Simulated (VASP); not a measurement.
# SbTePd (P-1) in VASP: single point with HSE06

Aim: the single point of SbTePd with HSE06.

All numbers are computed with VASP 6.6.1; they aren't measurements. Logs are shortened: lines on timing, memory, paths and dates and some standing lists are left out, and cuts for length are marked.

### 1 The cell of the first run

The typed cell holds 6 atoms: a = 6.836 Å, b = 6.462 Å, c = 3.818 Å, α = 72.86°, β = 106.18°, γ = 86.72°.

### 2 Single point, HSE06, collinear spin

The input, POSCAR:

```
SbTePd
1.0
    6.8357647000      0.0000000000      0.0000000000
    0.3694383500      5.3865284100      3.5501182500
   -1.0638867900     -0.9172024700      3.5501182500
Sb Te Pd
2 2 2
Direct
    0.7533700000      0.5150700000      0.6191300000
    0.2466300000      0.4849300000      0.3808700000
    0.0944500000      0.2535200000      0.9204800000
    0.9055500000      0.7464800000      0.0795200000
    0.6364700000      0.2003600000      0.2180400000
    0.3635300000      0.7996400000      0.7819600000
```

The input, INCAR.step1:

```
PREC     = Accurate       # precision mode
ENCUT    = 520            # plane-wave cutoff, eV
EDIFF    = 1E-5           # SCF threshold, eV
ISMEAR   = -1             # smearing method
SIGMA    = 0.1            # smearing width, eV
LREAL    = F              # projectors in reciprocal space
LASPH    = T              # aspherical terms in the spheres
NELM     = 150            # most SCF steps
ALGO     = Normal         # electronic algorithm
ISIF     = 2              # what is computed and relaxed
LWAVE    = T              # write WAVECAR
ISPIN    = 2              # spin polarisation
MAGMOM   = 0 0 0 0 1 1    # initial moments
LORBIT   = 11             # projections on sites
LMAXMIX  = 4              # l up to which the mixer works
NBANDS   = 34             # bands
GGA      = PE             # functional
```

The input, INCAR.step2:

```
PREC     = Accurate       # precision mode
ENCUT    = 520            # plane-wave cutoff, eV
EDIFF    = 1E-7           # SCF threshold, eV
ISMEAR   = -1             # smearing method
SIGMA    = 0.1            # smearing width, eV
LREAL    = F              # projectors in reciprocal space
LASPH    = T              # aspherical terms in the spheres
NELM     = 150            # most SCF steps
ALGO     = Normal         # electronic algorithm
ISIF     = 2              # what is computed and relaxed
LWAVE    = F              # write WAVECAR
LCHARG   = T              # write CHGCAR
ISPIN    = 2              # spin polarisation
MAGMOM   = 0 0 0 0 1 1    # initial moments
LORBIT   = 11             # projections on sites
LMAXMIX  = 4              # l up to which the mixer works
GGA      = PE             # functional
LHFCALC  = T              # exact exchange
HFSCREEN = 0.2079         # screening, 1/A
PRECFOCK = Fast         
LELF     = T              # ELF
LVHAR    = T            
NBANDS   = 34             # bands
ISTART   = 1
```

The input, KPOINTS:

```
Automatic mesh
0
Gamma
  2 2 3
```

Potentials or basis: VASP PAW PBE potentials, release 64 (Sb, Te, Pd).

The run is started by

```bash
$ cat potpaw_PBE.64/Sb/POTCAR potpaw_PBE.64/Te/POTCAR potpaw_PBE.64/Pd/POTCAR > POTCAR
$ cp INCAR.step1 INCAR
$ mpirun -np 1 vasp_std > vasp.out
$ cp INCAR.step2 INCAR
$ mpirun -np 1 vasp_std > vasp.out
```

OUTCAR:

```text
PREC = Accurate
   ENCUT = 520
   EDIFF = 1E-7
   ISMEAR = -1
   LREAL = F
   LASPH = T
   NELM = 150
   ISIF = 2
   ISPIN = 2
   LORBIT = 11
   GGA = PE
   LHFCALC = T
   HFSCREEN = 0.2079
   PRECFOCK = Fast
   ISTART = 1

 ion  position               nearest neighbor table
   1  0.753  0.515  0.619-   3 2.55   4 2.67   4 2.67   5 2.91   5 2.91   2 3.36   6 3.45   6 3.45
                             2 3.74   2 3.74
   2  0.247  0.485  0.381-   4 2.55   3 2.67   3 2.67   6 2.91   6 2.91   1 3.36   5 3.45   5 3.45
                             1 3.74   1 3.74
   3  0.094  0.254  0.920-   1 2.55   2 2.67   2 2.67   5 3.52   4 3.54   4 3.65   4 3.65
   4  0.906  0.746  0.080-   2 2.55   1 2.67   1 2.67   6 3.52   3 3.54   3 3.65   3 3.65
   5  0.636  0.200  0.218-   1 2.91   1 2.91   2 3.45   2 3.45   3 3.52
   6  0.364  0.800  0.782-   2 2.91   2 2.91   1 3.45   1 3.45   4 3.52

  LATTYP: Found a triclinic cell.
 ALAT       =     6.8380680435
 B/A-ratio  =     1.2140871250
 C/A-ratio  =     0.5583320276
 COS(alpha) =     0.0010794130
 COS(beta)  =     0.2797692114
 COS(gamma) =     0.6511221901

  Lattice vectors:

 A1 = (  -5.7718779100,   0.9172024700,  -3.5501182500)
 A2 = (  -5.4024395600,   6.3037308800,   0.0000000000)
 A3 = (   1.0638867900,   0.9172024700,  -3.5501182500)

Analysis of symmetry for initial positions (statically):
=====================================================================
 Subroutine PRICEL returns:
 Original cell was already a primitive cell.

 Routine SETGRP: Setting up the symmetry group for a
 triclinic supercell.

 Subroutine GETGRP returns: Found  2 space group operations
 (whereof  2 operations were pure point group operations)
 out of a pool of  2 trial point group operations.

The static configuration has the point symmetry S_2 .

Analysis of symmetry for dynamics (positions and initial velocities):
=====================================================================
 Subroutine PRICEL returns:
 Original cell was already a primitive cell.

 Routine SETGRP: Setting up the symmetry group for a
 triclinic supercell.

 Subroutine GETGRP returns: Found  2 space group operations
 (whereof  2 operations were pure point group operations)
 out of a pool of  2 trial point group operations.

The dynamic configuration has the point symmetry S_2 .

Analysis of structural, dynamic, and magnetic symmetry:
=====================================================================
 Subroutine PRICEL returns:
 Original cell was already a primitive cell.

 Routine SETGRP: Setting up the symmetry group for a
 triclinic supercell.

 Subroutine GETGRP returns: Found  2 space group operations
 (whereof  2 operations were pure point group operations)
 out of a pool of  2 trial point group operations.

The overall configuration has the point symmetry S_2 .

 Subroutine INISYM returns: Found  2 space group operations
 (whereof  2 operations are pure point group operations),
 and found     1 'primitive' translations

----------------------------------------------------------------------------------------

                                     Primitive cell

  volume of cell :     152.9775

  direct lattice vectors                    reciprocal lattice vectors
     6.835764700  0.000000000  0.000000000     0.146289412 -0.033262888  0.035245747
     0.369438350  5.386528410  3.550118250     0.000000000  0.158636214  0.040984980
    -1.063886790 -0.917202470  3.550118250     0.000000000 -0.158636214  0.240695778

  length of vectors
     6.835764700  6.461773177  3.817912396     0.154107996  0.163845101  0.288270543

  position of ions in fractional coordinates (direct lattice)
     0.753370000  0.515070000  0.619130000
     0.246630000  0.484930000  0.380870000
     0.094450000  0.253520000  0.920480000
     0.905550000  0.746480000  0.079520000
     0.636470000  0.200360000  0.218040000
     0.363530000  0.799640000  0.781960000

  ion indices of the primitive-cell ions
   primitive index   ion index
                 1           1
                 2           2
                 3           3
                 4           4
                 5           5
                 6           6

----------------------------------------------------------------------------------------

 KPOINTS: Automatic mesh

[... 30 lines left out ...]
  0.000000  0.500000  0.333333      2.000000
  0.500000  0.500000  0.333333      2.000000
   k-points           NKPTS =      8   k-points in BZ     NKDIM =     12   number of bands    NBANDS=     34
   number of dos      NEDOS =    301   number of ions     NIONS =      6
   total plane-waves  NPLWV =  72576
   dimension x,y,z NGX =    54 NGY =   48 NGZ =   28
   dimension x,y,z NGXF=   108 NGYF=   96 NGZF=   56
   ions per type =               2   2   2
   NGX,Y,Z   is equivalent  to a cutoff of  13.13, 12.35, 12.19 a.u.
   NGXF,Y,Z  is equivalent  to a cutoff of  26.27, 24.70, 24.38 a.u.
 SYSTEM =  unknown system
   PREC   = accura    normal or accurate (medium, high low for compatibility)
   ISTART =      1    job   : 0-new  1-cont  2-samecut
   ICHARG =      0    charge: 1-file 2-atom 10-const
   ISPIN  =      2    spin polarized calculation?
   LNONCOLLINEAR =      F non collinear calculations
   LSORBIT =      F    spin-orbit coupling
   LASPH  =      T    aspherical Exc in radial PAW
   ENCUT  =  520.0 eV  38.22 Ry    6.18 a.u.  12.71 12.01  7.10*2*pi/ulx,y,z
   NELM   =    150;   NELMIN=  2; NELMDL=  0     # of ELM steps
   EDIFF  = 0.1E-06   stopping-criterion for ELM
   LREAL  =      F    real-space projection
   EDIFFG = 0.1E-05   stopping-criterion for IOM
   NSW    =      0    number of steps for IOM
   IBRION =     -1    ionic relax: 0-MD 1-quasi-New 2-CG
   NFREE  =      0    steps in history (QN), initial steepest desc. (CG)
   ISIF   =      2    stress and relaxation
   ISYM   =      3    0-nonsym 1-usesym 2-fastsym
   POTIM  = 0.5000    time-step for ionic-motion
   TEBEG  =    0.0;   TEEND  =   0.0 temperature during run
   PSTRESS=    0.0 pullay stress
   NELECT =      42.0000    total number of electrons
   NUPDOWN=      -1.0000    fix difference up-down
   EMIN   =  10.00;   EMAX   =-10.00  energy-range for DOS
   EFERMI =   0.00;   METHOD = LEGACY
   ISMEAR =    -1;   SIGMA  =   0.10  broadening in eV -4-tet -1-fermi 0-gaus
   EFERMI_NEDOS =   21; number of points for ismear=-14 and -15
   IALGO  =     38    algorithm
   IMIX   =      1    mixing-type and parameters
     AMIX     =   0.40;   BMIX     =  1.00
     AMIX_MAG =   1.60;   BMIX_MAG =  1.00
  volume/ion in A,a.u.               =      25.50       172.06
  Fermi-wavevector in a.u.,A,eV,Ry     =   1.064017  2.010701 15.403605  1.132133
  Thomas-Fermi vector in A             =   2.199522
   LORBIT       =     11    0 simple, 1 ext, 2 COOP (PROOUT), +10 PAW based schemes
   GGA     = PE    functional components
   LHFCALC =     T    Hartree Fock is set to
   PRECFOCK=fast      Normal, Fast or Accurate (Low or Medium for compatibility)
   ENCUT4O =  -1.0   cutoff for four orbital integrals eV
   NKREDX  =     1    reduce k-point grid by
   NKREDY  =     1    reduce k-point grid by
   NKREDZ  =     1    reduce k-point grid by
   AEXX    =    0.2500 exact exchange contribution
   HFSCREEN=    0.2079 screening length (either q_TF or 0.3 A-1)
   HFSCREENC=   0.2079 screening length for correlation (either q_TF or 0.3 A-1)
   ENCUTFOCK=  -1.0 apply spherical cutoff to Coloumb kernel
   IVDW    =     0    specifies the selected vdW correction
   LEPSILON=     F    determine dielectric tensor
   LRPA    =     F    only Hartree local field effects (RPA)
 spin polarized calculation
  energy-cutoff  :      520.00
  volume of cell :      152.98
 maximum number of plane-waves:      4133
 NGX is ok and might be reduce to    54
  NGX = 28; NGY = 28; NGZ = 16

 number of electron      42.0000003 magnetization       0.0000000

 number of electron      42.0000003 magnetization      -0.0000000

 Free energy of the ion-electron system (eV)
  ---------------------------------------------------
  ext. energy  EPLUGINS =         0.00000000
  ---------------------------------------------------
  free energy    TOTEN  =       -26.79304906 eV

  energy without entropy =      -26.77376161  energy(sigma->0) =      -26.78340534

 E-fermi :   7.3930     XC(G=0):  -8.3831

 val. band max:        7.1512921895   @ k =   0.5000   0.5000   0.0000
 cond. band min:       7.5837667231   @ k =   0.5000  -0.0000   0.0000
 fundamental gap:      0.4324745336
 Fermi energy:         7.3930069633

 spin component 1

 k-point     1 :       0.0000    0.0000    0.0000
  band No.  band energies     occupation
      1      -9.4052      1.00000
      2      -6.3114      1.00000
      3      -3.8239      1.00000
      4      -1.8109      1.00000
      5       0.2339      1.00000
      6       1.6367      1.00000
[... 277 lines left out ...]
     32      14.5896      0.00000
     33      15.4813      0.00000
 Fermi energy:         7.3930069633

 spin component 2

 k-point     1 :       0.0000    0.0000    0.0000
  band No.  band energies     occupation
      1      -9.4052      1.00000
      2      -6.3114      1.00000
      3      -3.8239      1.00000
      4      -1.8109      1.00000
      5       0.2339      1.00000
      6       1.6367      1.00000
[... 277 lines left out ...]
     32      14.5896      0.00000
     33      15.4813      0.00000
 [bands above 33 left out]

------------------------ aborting loop because EDIFF is reached ----------------------------------------

  FORCE on cell =-STRESS in cart. coord.  units (eV):
  Direction    XX          YY          ZZ          XY          YZ          ZX
  --------------------------------------------------------------------------------------
  -------------------------------------------------------------------------------------
  Total        9.8976395     11.2617553     10.8234019     -2.4925605     -0.6204798     -1.0063617
  in kB      103.6608165    117.9475921    113.3565920    -26.1053012     -6.4984626    -10.5399149
  external PRESSURE =     111.6550002 kB  Pullay stress =       0.0000000 kB

 VOLUME and BASIS-vectors are now :
 -----------------------------------------------------------------------------
  energy-cutoff  :      520.00
  volume of cell :      152.98
      direct lattice vectors                 reciprocal lattice vectors
     6.835764700  0.000000000  0.000000000     0.146289412 -0.033262888  0.035245747
     0.369438350  5.386528410  3.550118250     0.000000000  0.158636214  0.040984980
    -1.063886790 -0.917202470  3.550118250     0.000000000 -0.158636214  0.240695778

 POSITION                                       TOTAL-FORCE (eV/Angst)
 -----------------------------------------------------------------------------------
      4.68146      2.20657      4.02654        -4.478497     -0.718136     -1.546907
      1.45985      2.26275      3.07369         4.478497      0.718136      1.546907
     -0.23999      0.52133      4.16784         0.689442     -4.717422     -0.830123
      6.38130      3.94800      2.93240        -0.689442      4.717422      0.830123
      4.19281      0.87926      1.48537         0.258123      0.405028      0.093585
      1.94851      3.59007      5.61487        -0.258123     -0.405028     -0.093585
 -----------------------------------------------------------------------------------
    total drift:                                0.000000      0.000000     -0.000000

  FREE ENERGIE OF THE ION-ELECTRON SYSTEM (eV)
  ---------------------------------------------------
  free  energy   TOTEN  =       -26.7930490612 eV

  energy  without entropy=      -26.7737616097  energy(sigma->0) =      -26.78340534

 total charge

# of ion       s       p       d       tot
------------------------------------------
    1        1.260   1.332   0.097   2.689
    2        1.260   1.332   0.097   2.689
    3        1.384   2.137   0.091   3.612
    4        1.384   2.137   0.091   3.612
    5        0.277   0.118   8.878   9.274
    6        0.277   0.118   8.878   9.274
--------------------------------------------------
tot          5.843   7.173  18.133  31.149

 magnetization (x)

# of ion       s       p       d       tot
------------------------------------------
    1       -0.000  -0.000   0.000  -0.000
    2       -0.000  -0.000   0.000  -0.000
    3        0.000   0.000  -0.000   0.000
    4        0.000   0.000  -0.000   0.000
    5       -0.000   0.000  -0.000  -0.000
    6       -0.000   0.000  -0.000  -0.000
--------------------------------------------------
tot         -0.000  -0.000  -0.000  -0.000
```

It took 43 min on 1 thread of Intel Xeon Platinum 8259CL at 2.50GHz (Skylake/Cascade Lake), shared host; peak memory 0.49 GiB.

Results:

- Free energy: -26.7930 eV
- Pressure: 11.2 GPa
- Largest force: 4.839 eV/Å
- Band gap on the k mesh: 0.43 eV (least direct gap 0.54 eV)
- Net moment: 0.00 μB per cell
- Valence electrons inside the program's atomic spheres: Sb 2.69; Te 3.61; Pd 9.27

Forces on the atoms (eV/Å):
```
Sb  -4.478 -0.718 -1.547
Sb   4.478  0.718  1.547
Te   0.689 -4.717 -0.830
Te  -0.689  4.717  0.830
Pd   0.258  0.405  0.094
Pd  -0.258 -0.405 -0.094
```

Stress tensor (GPa, compression positive):
```
10.37 -2.61 -1.05
-2.61 11.79 -0.65
-1.05 -0.65 11.34
```

Caveat: the k points lie up to 0.60 Å⁻¹ apart; the PAW data sets were made with another functional, which shifts forces and pressure a little; spin-orbit coupling is left out, which moves the levels of the heavy elements.
